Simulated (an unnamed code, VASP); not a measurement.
## Two plane-wave programs on In2Te2O

```
In Te O
1.0
     4.43645    0.00000    0.00000
    -2.21822    3.84208    0.00000
     0.00000    0.00000   10.49734
In Te O
2 2 1
Direct
  0.00000 0.00000 0.81232
  0.00000 0.00000 0.18768
  0.33333 0.66667 0.31113
  0.66667 0.33333 0.68887
  0.00000 0.00000 0.00000
```

Alike in both runs: functional PBE; k mesh 6 × 6 × 4; occupations gaussian, width 0.02 eV; no spin polarisation.

The unnamed code relaxed the structure, and its values are those at the end. VASP's run is a single point on that final structure, the one shown.

|  | VASP | unnamed code |
| --- | --- | --- |
| version | VASP 6.6.1 | unnamed code |
| potentials or method | VASP PAW PBE potentials, release 64 (In_d, Te, O) | scalar-relativistic, plane waves, PAW |
| plane-wave cutoff (eV) | 520 | 420 |
| valence electrons in the cell | 44 | 64 |

The unnamed code gave:

- gap on the k mesh at the Fermi level (eV): 1.09
- least direct gap on the mesh (eV): 1.09
- pressure (GPa): 0.0
- rms of the force components (eV/Å): 0.001

Problem. Estimate VASP's values.

Solution. gap on the k mesh at the Fermi level (eV): 1.07; least direct gap on the mesh (eV): 1.07; pressure (GPa): 0.1; rms of the force components (eV/Å): 0.020.

The functional is the same, so the differences come from potentials, cutoffs and numerics. VASP's potentials hold 44 valence electrons a cell and the unnamed code's 64, so a difference there can come from the potentials and not from the codes.

Spin-orbit coupling is off throughout.

How long it took:

|  | unnamed code | VASP |
| --- | --- | --- |
| wall time | 43 s | not given |
| run on | 1 thread | 1 core |
| processor | Intel Xeon at 2.5 GHz (Skylake/Cascade Lake) | Intel Xeon 8259CL |
| launch command | `dft run input.yaml --threads 1 --pin off --max-ram 2560MiB --backend cpu --events-out ev --progress --plain --runs-dir out` | `mpirun -np 1 vasp_std > vasp.out` |

Each time is that of a single run on a host shared with other jobs, which can slow it. The unnamed code's time covers its whole relaxation, of 2 steps. The unnamed code was a development build.
